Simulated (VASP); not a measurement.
# VN (Fm-3m) in VASP: settings compared, part 2 of 2

VASP 6.6.1. The steps go on from the part before.

## Step 3: Relaxation of cell and atoms, PBE

File INCAR:

```
PREC     = Accurate       # precision mode
ENCUT    = 600            # plane-wave cutoff, eV
EDIFF    = 1E-7           # SCF threshold, eV
ISMEAR   = 0              # smearing method
SIGMA    = 0.1            # smearing width, eV
LREAL    = F              # projectors in reciprocal space
LASPH    = T              # aspherical terms in the spheres
NELM     = 120            # most SCF steps
ALGO     = Normal         # electronic algorithm
ISIF     = 3              # what is computed and relaxed
LWAVE    = F              # write WAVECAR
LCHARG   = F              # write CHGCAR
GGA      = PE             # functional
IBRION   = 2              # ionic algorithm
NSW      = 100            # ionic steps
EDIFFG   = -0.005         # ionic threshold
GGA_COMPAT= F            
NELMIN   = 4
```

File KPOINTS:

```
regular mesh
0
Gamma
  18 18 18
```

File POSCAR:

```
VN
1.0
    0.0000000000      2.0580419309      2.0580419309
    2.0580419309      0.0000000000      2.0580419309
    2.0580419309      2.0580419309      0.0000000000
V N
1 1
Direct
    0.5000000000      0.5000000000      0.5000000000
    0.0000000000      0.0000000000      0.0000000000
```

Potentials or basis: VASP PAW PBE potentials, release 64 (V_sv, N).

Command:

```console
> cat potpaw_PBE.64/V_sv/POTCAR potpaw_PBE.64/N/POTCAR > POTCAR
> mpirun -np 1 vasp_std > vasp.out
```

OUTCAR:

```text
PREC = Accurate
   ENCUT = 600
   EDIFF = 1E-7
   ISMEAR = 0
   LREAL = F
   LASPH = T
   NELM = 120
   ISIF = 3
   GGA = PE
   IBRION = 2
   NSW = 100
   EDIFFG = -0.005
   NELMIN = 4

 ion  position               nearest neighbor table
   1  0.500  0.500  0.500-   2 2.06   2 2.06   2 2.06   2 2.06   2 2.06   2 2.06
   2  0.000  0.000  0.000-   1 2.06   1 2.06   1 2.06   1 2.06   1 2.06   1 2.06

  LATTYP: Found a face centered cubic cell.
 ALAT       =     4.1160838618

  Lattice vectors:

 A1 = (   0.0000000000,   2.0580419309,   2.0580419309)
 A2 = (   2.0580419309,   0.0000000000,   2.0580419309)
 A3 = (   2.0580419309,   2.0580419309,   0.0000000000)

Analysis of symmetry for initial positions (statically):
=====================================================================
 Subroutine PRICEL returns:
 Original cell was already a primitive cell.

 Routine SETGRP: Setting up the symmetry group for a
 face centered cubic supercell.

 Subroutine GETGRP returns: Found 48 space group operations
 (whereof 48 operations were pure point group operations)
 out of a pool of 48 trial point group operations.

The static configuration has the point symmetry O_h .

Analysis of symmetry for dynamics (positions and initial velocities):
=====================================================================
 Subroutine PRICEL returns:
 Original cell was already a primitive cell.

 Routine SETGRP: Setting up the symmetry group for a
 face centered cubic supercell.

 Subroutine GETGRP returns: Found 48 space group operations
 (whereof 48 operations were pure point group operations)
 out of a pool of 48 trial point group operations.

The dynamic configuration has the point symmetry O_h .

 Subroutine INISYM returns: Found 48 space group operations
 (whereof 48 operations are pure point group operations),
 and found     1 'primitive' translations

[... 130 lines left out ...]
 maximum number of plane-waves:       594
   NGX = 11   NGY = 11   NGZ = 11

--------------------------------------- Ionic step        1  -------------------------------------------

 number of electron      18.0000005 magnetization

 Free energy of the ion-electron system (eV)
  ---------------------------------------------------
  ext. energy  EPLUGINS =         0.00000000
  ---------------------------------------------------
  free energy    TOTEN  =       -19.30786437 eV

  energy without entropy =      -19.30066618  energy(sigma->0) =      -19.30426528

------------------------ aborting loop because EDIFF is reached ----------------------------------------

  FORCE on cell =-STRESS in cart. coord.  units (eV):
  Direction    XX          YY          ZZ          XY          YZ          ZX
  --------------------------------------------------------------------------------------
  -------------------------------------------------------------------------------------
  Total        0.0781114      0.0781114      0.0781114      0.0000000      0.0000000      0.0000000
  in kB        7.1784807      7.1784807      7.1784807      0.0000000      0.0000000      0.0000000
  external PRESSURE =       7.1784807 kB  Pullay stress =       0.0000000 kB
[... 59 lines left out ...]
--------------------------------------- Ionic step        3  -------------------------------------------

 number of electron      18.0000005 magnetization

 Free energy of the ion-electron system (eV)
  ---------------------------------------------------
  ext. energy  EPLUGINS =         0.00000000
  ---------------------------------------------------
  free energy    TOTEN  =       -19.30795405 eV

  energy without entropy =      -19.30072438  energy(sigma->0) =      -19.30433921

 E-fermi :  11.9836     XC(G=0): -13.6151

 val. band max:       11.9808620717   @ k =  -0.3333   0.1111   0.0000
 cond. band min:      11.9855471449   @ k =  -0.3333   0.1667   0.0556
 fundamental gap:      0.0046850732
 Fermi energy:        11.9836108659

 k-point     1 :       0.0000    0.0000    0.0000
  band No.  band energies     occupation
      1     -53.4462      2.00000
      2     -27.0791      2.00000
      3     -27.0791      2.00000
      4     -27.0791      2.00000
      5      -5.9930      2.00000
      6       9.7561      2.00000
      7       9.7561      2.00000
      8       9.7561      2.00000
      9      10.4512      2.00000
     10      10.4512      2.00000
     11      10.4512      2.00000
     12      11.5177      2.00000
     13      11.5177      2.00000
[... 354 lines left out ...]
  band No.  band energies     occupation
      1     -53.4101      2.00000
      2     -27.3173      2.00000
      3     -27.1180      2.00000
      4     -27.0950      2.00000
      5      -4.8784      2.00000
      6       5.9608      2.00000
      7       7.0317      2.00000
      8       7.3412      2.00000
      9      11.2537      2.00000
     10      11.5681      2.00000
     11      12.0926      0.12332
     12      14.1758      0.00000
     13      15.1629      0.00000

 [... further k-points ...]
[... 5 lines left out ...]
  --------------------------------------------------------------------------------------
  -------------------------------------------------------------------------------------
  Total       -0.0014707     -0.0014707     -0.0014707      0.0000000      0.0000000      0.0000000
  in kB       -0.1348541     -0.1348541     -0.1348541      0.0000000      0.0000000      0.0000000
  external PRESSURE =      -0.1348541 kB  Pullay stress =       0.0000000 kB
[... 17 lines left out ...]
  FREE ENERGIE OF THE ION-ELECTRON SYSTEM (eV)
  ---------------------------------------------------
  free  energy   TOTEN  =       -19.3079540481 eV

  energy  without entropy=      -19.3007243799  energy(sigma->0) =      -19.30433921

 reached required accuracy - stopping structural energy minimisation
```

OSZICAR:

```text
N       E                     dE             d eps       ncg     rms          rms(c)
DAV:   1     0.174877028414E+03    0.17488E+03   -0.12310E+04  5075   0.178E+03
DAV:   2    -0.157009019614E+02   -0.19058E+03   -0.18517E+03  5388   0.469E+02
[... 27 lines left out ...]
DAV:   1    -0.193104416778E+02   -0.26810E-02   -0.56139E-02  5075   0.378E+00    0.606E-01
DAV:   2    -0.193087077630E+02    0.17339E-02   -0.12055E-02  5070   0.175E+00    0.200E-01
DAV:   3    -0.193080273640E+02    0.68040E-03   -0.22249E-03  5814   0.596E-01    0.896E-02
DAV:   4    -0.193079568802E+02    0.70484E-04   -0.37277E-04  5550   0.261E-01    0.388E-02
DAV:   5    -0.193079569937E+02   -0.11357E-06   -0.26313E-05  5190   0.639E-02    0.128E-02
DAV:   6    -0.193079540940E+02    0.28998E-05   -0.10060E-05  5625   0.299E-02    0.495E-03
DAV:   7    -0.193079540481E+02    0.45867E-07   -0.34596E-07  4897   0.722E-03
   3 F= -.19307954E+02 E0= -.19304339E+02  d E =-.896774E-04
```

CONTCAR:

```text
VN
   1.00000000000000
     0.0000000000000000    2.0596062595301663    2.0596062595301663
     2.0596062595301663    0.0000000000000000    2.0596062595301663
     2.0596062595301663    2.0596062595301663    0.0000000000000000
  V               N
     1     1
Direct
     0.5000000000000000    0.5000000000000000    0.5000000000000000
     0.0000000000000000    0.0000000000000000    0.0000000000000000

  0.00000000E+00  0.00000000E+00  0.00000000E+00
  0.00000000E+00  0.00000000E+00  0.00000000E+00
```

Wall time 37 s (1 thread of Intel Xeon 6975P-C (Granite Rapids), shared host); peak memory 0.19 GiB.

What came out:

```
Free energy                            : -19.3080 eV
Relaxed volume                         : 8.74 Å³/atom
Relaxed cell                           : a = 2.913 Å, b = 2.913 Å, c = 2.913 Å, α = 60.00°, β = 60.00°, γ = 60.00°
Space group after relaxing (to 0.05 Å) : Fm-3m (No. 225)
Energy gained by relaxing              : 0.0 meV/atom
Ionic steps                            : 3
Pressure after relaxing                : 0.0 GPa
```

Final structure:
```yaml
crystal:
  lattice:
    - [0.00000, 2.05961, 2.05961]
    - [2.05961, 0.00000, 2.05961]
    - [2.05961, 2.05961, 0.00000]
  atoms:
    - { symbol: V, position: [0.50000, 0.50000, 0.50000] }
    - { symbol: N, position: [0.00000, 0.00000, 0.00000] }
```

Caveat: the bands computed are all filled at some k points, so no gap is given; the run has no spin polarisation.
